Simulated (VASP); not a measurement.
Wanted: the native input for a VASP 6.6.1 run.

| Property | Result |
| --- | --- |
| Task | single point |
| Functional | PBE |
| Potentials or basis | VASP PAW PBE potentials, release 64 (Mn_pv, C) |
| Cutoff | 520 eV |
| k mesh | 8 × 4 × 2 |
| Occupations | gaussian, width 0.2 eV |
| Spin | no spin polarisation |
| Dipole correction | no |
| Further INCAR settings | ALGO = Normal; EDIFF = 1e-07; NBANDS = 54 |

The structure of MnC2 lies in POSCAR:

```
MnC2
1.0
    1.5030726914     -2.6035765544      0.0000000000
    4.5092180742      2.6035765544      0.0000000000
    0.0000000000      0.0000000000     11.7135202121
Mn C
4 8
Direct
    0.8752065552      0.0415978149      0.7500000000
    0.3752065552      0.5415978149      0.7500000000
    0.6247934448      0.4584021851      0.2500000000
    0.1247934448      0.9584021851      0.2500000000
    0.6247996474      0.1250667842      0.1830250766
    0.1247996474      0.6250667842      0.1830250766
    0.6247996474      0.1250667842      0.3169749234
    0.1247996474      0.6250667842      0.3169749234
    0.8752003526      0.3749332158      0.8169749234
    0.3752003526      0.8749332158      0.8169749234
    0.8752003526      0.3749332158      0.6830250766
    0.3752003526      0.8749332158      0.6830250766
```

One way to write it, as run:

INCAR

```
ALGO = Normal
EDIFF = 1E-7
ENCUT = 520
GGA = PE
ISIF = 2
ISMEAR = 0
LASPH = T
LCHARG = T
LELF = T
LREAL = F
LVHAR = T
LWAVE = F
NBANDS = 54
NELM = 60
PREC = Accurate
SIGMA = 0.2
```

KPOINTS

```
k-points
0
Gamma
  8 4 2
```

Potentials or basis: VASP PAW PBE potentials, release 64 (Mn_pv, C).

The run is started by

```sh
$ cat potpaw_PBE.64/Mn_pv/POTCAR potpaw_PBE.64/C/POTCAR > POTCAR
$ mpirun -np 1 vasp_std > vasp.out
```

Results of the run:

- Pressure: 0.4 GPa
- Largest force: 0.190 eV/Å
- Band gap on the k mesh: zero (bands 42 and 43 overlap by 1.79 eV)

Caveat: the run has no spin polarisation.

Run time: 4.4 min on 1 thread of Intel(R) Xeon(R) Platinum 8488C (Sapphire Rapids), with other jobs on the host, peak memory 0.44 GiB.
